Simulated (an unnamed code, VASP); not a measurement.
# Two plane-wave programs on SiO2

File POSCAR:

```
SiO2
1.0
    5.0208190288     -0.0000000007      0.0000000000
   -2.5104095150      4.3481568264      0.0000000000
    0.0000000000      0.0000000000     11.0185484200
Si O
6 12
Direct
    0.0000000000      0.4764746600      0.1666666667
    0.5235253400      0.5235253400      0.0000000000
    0.4764746600      0.0000000000      0.3333333333
    0.0000000000      0.4764746600      0.6666666667
    0.5235253400      0.5235253400      0.5000000000
    0.4764746600      0.0000000000      0.8333333333
    0.1585800900      0.7441371900      0.2694252500
    0.5855571000      0.8414199100      0.4360919167
    0.2558628100      0.4144429000      0.1027585833
    0.4144429000      0.2558628100      0.3972414167
    0.8414199100      0.5855571000      0.0639080833
    0.7441371900      0.1585800900      0.2305747500
    0.1585800900      0.7441371900      0.7694252500
    0.5855571000      0.8414199100      0.9360919167
    0.2558628100      0.4144429000      0.6027585833
    0.4144429000      0.2558628100      0.8972414167
    0.8414199100      0.5855571000      0.5639080833
    0.7441371900      0.1585800900      0.7305747500
```

Contents of INCAR.step1:

```
  PREC = Accurate
  ENCUT = 520
  EDIFF = 1E-5
  ISMEAR = -1
  SIGMA = 0.01
  LREAL = F
  LASPH = T
  NELM = 120
  ALGO = Normal
  ISIF = 2
  LWAVE = T
  LCHARG = F
  NBANDS = 63
  GGA = PE
  GGA_COMPAT = F
```

File INCAR.step2:

```
  PREC = Accurate
  ENCUT = 520
  EDIFF = 1E-6
  ISMEAR = -1
  SIGMA = 0.01
  LREAL = F
  LASPH = T
  NELM = 120
  ALGO = Normal
  ISIF = 2
  LWAVE = F
  LCHARG = F
  GGA = PE
  LHFCALC = T
  HFSCREEN = 0.2079
  PRECFOCK = Fast
  NBANDS = 63
  ISTART = 1
  GGA_COMPAT = F
```

KPOINTS

```
Automatic mesh
0
Gamma
  2 2 1
```

Input for the unnamed code:

```yaml
crystal:
  lattice:
    - [5.020819028794, -6.960858533023e-10, 0.0]
    - [-2.510409515, 4.348156826392, 0.0]
    - [0.0, 0.0, 11.01854842]
  atoms:
    - { symbol: Si, position: [2.775557561563e-17, 0.47647466, 0.1666666666667] }
    - { symbol: Si, position: [0.52352534, 0.52352534, 0.0] }
    - { symbol: Si, position: [0.47647466, 0.0, 0.3333333333333] }
    - { symbol: O, position: [0.15858009, 0.74413719, 0.26942525] }
    - { symbol: O, position: [0.5855571, 0.84141991, 0.4360919166667] }
    - { symbol: O, position: [0.25586281, 0.4144429, 0.1027585833333] }
    - { symbol: O, position: [0.4144429, 0.25586281, 0.3972414166667] }
    - { symbol: O, position: [0.84141991, 0.5855571, 0.06390808333333] }
    - { symbol: O, position: [0.74413719, 0.15858009, 0.23057475] }
    - { symbol: Si, position: [2.775557561563e-17, 0.47647466, 0.6666666666667] }
    - { symbol: Si, position: [0.52352534, 0.52352534, 0.5] }
    - { symbol: Si, position: [0.47647466, 0.0, 0.8333333333333] }
    - { symbol: O, position: [0.15858009, 0.74413719, 0.76942525] }
    - { symbol: O, position: [0.5855571, 0.84141991, 0.9360919166667] }
    - { symbol: O, position: [0.25586281, 0.4144429, 0.6027585833333] }
    - { symbol: O, position: [0.4144429, 0.25586281, 0.8972414166667] }
    - { symbol: O, position: [0.84141991, 0.5855571, 0.5639080833333] }
    - { symbol: O, position: [0.74413719, 0.15858009, 0.73057475] }
basis:
  ecutwfc: 420.0
  ecutrho_ratio: 4
  xc_grid: 2
  fft_grid_basis: typed
  precision: f64
kpoints:
  mp_grid: { grid: [2, 2, 1] }
hamiltonian:
  xc: hse06
  pseudopotentials: { kind: paw, paw: { folder: soft_1 } }
scf:
  max_iter: 80
  occupations: { method: fermi_dirac, width: 0.01 }
output:
  forces: true
checkpoint:
  write: "../host.hse06.run"
  compress: false
  write_wavefunctions: true
  write_every: 100000
```

Alike in both runs: task single point; functional HSE06; k mesh 2 × 2 × 1; occupations fermi-dirac, width 0.01 eV; no spin polarisation.

```csv
,VASP,unnamed code
version,VASP 6.6.1,unnamed code
potentials or method,"VASP PAW PBE potentials, release 64 (Si, O)",plane-wave PAW DFT
plane-wave cutoff (eV),520,420
valence electrons in the cell,96,96
```

VASP gave:

| Quantity | Value |
| --- | --- |
| gap on the k mesh at the Fermi level (eV) | 7.53 |
| rms of the force components (eV/Å) | 0.163 |

Problem. What did the unnamed code give for the same quantities?

Solution. gap on the k mesh at the Fermi level (eV): 7.53; rms of the force components (eV/Å): 0.151.

The k mesh is coarse, so the values compare programs but aren't converged.

Cost of the runs:

- unnamed code: 4.7 s of wall time on 8 threads of an Arm Neoverse V2, started by `dft run input.yaml --threads 8 --pin off --max-ram 19783MiB --backend cpu --events-out ev --progress --plain --runs-dir out`.

Each run was timed once on a shared host, so it is rough. A run may also have computed things that aren't shown. The unnamed code was a development build. These times show the scale of the cost.
